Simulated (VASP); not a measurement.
A run of VASP 6.6.1 is set up as follows.

POSCAR

```
Al2Cu
1.0
   -2.9953897689      2.9953897689      2.4060797734
    2.9953897689     -2.9953897689      2.4060797734
    2.9953897689      2.9953897689     -2.4060797734
Al Cu
4 2
Direct
    0.8405370484      0.6594629516      0.5000000000
    0.6594629516      0.1594629516      0.8189259031
    0.3405370484      0.8405370484      0.1810740969
    0.1594629516      0.3405370484      0.5000000000
    0.2500000000      0.2500000000      0.0000000000
    0.7500000000      0.7500000000      0.0000000000
```

The input INCAR.step1:

```
ALGO     = Normal         # electronic algorithm
EDIFF    = 1E-4           # SCF threshold, eV
ENCUT    = 520            # plane-wave cutoff, eV
GGA      = PE             # functional
ISMEAR   = 0              # smearing method
LASPH    = True           # aspherical terms in the spheres
LCHARG   = False          # write CHGCAR
LREAL    = False          # projectors in reciprocal space
LWAVE    = True           # write WAVECAR
NBANDS   = 26             # bands
NELM     = 80             # most SCF steps
PREC     = Accurate       # precision mode
SIGMA    = 0.1            # smearing width, eV
```

Contents of INCAR.step2:

```
ALGO     = Normal         # electronic algorithm
EDIFF    = 1E-6           # SCF threshold, eV
ENCUT    = 520            # plane-wave cutoff, eV
ISIF     = 2              # what is computed and relaxed
ISMEAR   = 0              # smearing method
ISTART   = 1            
LASPH    = True           # aspherical terms in the spheres
LCHARG   = True           # write CHGCAR
LELF     = True           # ELF
LMIXTAU  = True         
LREAL    = False          # projectors in reciprocal space
LVHAR    = True         
LWAVE    = False          # write WAVECAR
METAGGA  = R2SCAN         # meta-GGA
NBANDS   = 26             # bands
NELM     = 80             # most SCF steps
PREC     = Accurate       # precision mode
SIGMA    = 0.1            # smearing width, eV
```

KPOINTS

```
k-points
0
Gamma
  10 10 10
```

Potentials or basis: VASP PAW PBE potentials, release 64 (Al, Cu).

The run is started by

```bash
$ cat potpaw_PBE.64/Al/POTCAR potpaw_PBE.64/Cu/POTCAR > POTCAR
$ cp INCAR.step1 INCAR
$ mpirun -np 1 vasp_std > vasp.out
$ cp INCAR.step2 INCAR
$ mpirun -np 1 vasp_std > vasp.out
```

(1) Estimate the band gap on the k mesh.

(2) What does it give for the pressure?

(3) Predict the largest force.

Answers

(1) zero (bands 17 and 18 overlap by 4.75 eV).

(2) -0.1 GPa.

(3) 0.005 eV/Å.

Caveat: the PAW data sets were made with another functional, which shifts forces and pressure a little.

Time and hardware: the r2SCAN single point behind this (6 atoms in its input) took 7.6 min of wall time on one MPI rank of AMD EPYC 9R45 (Zen 5). The host was shared with other jobs.
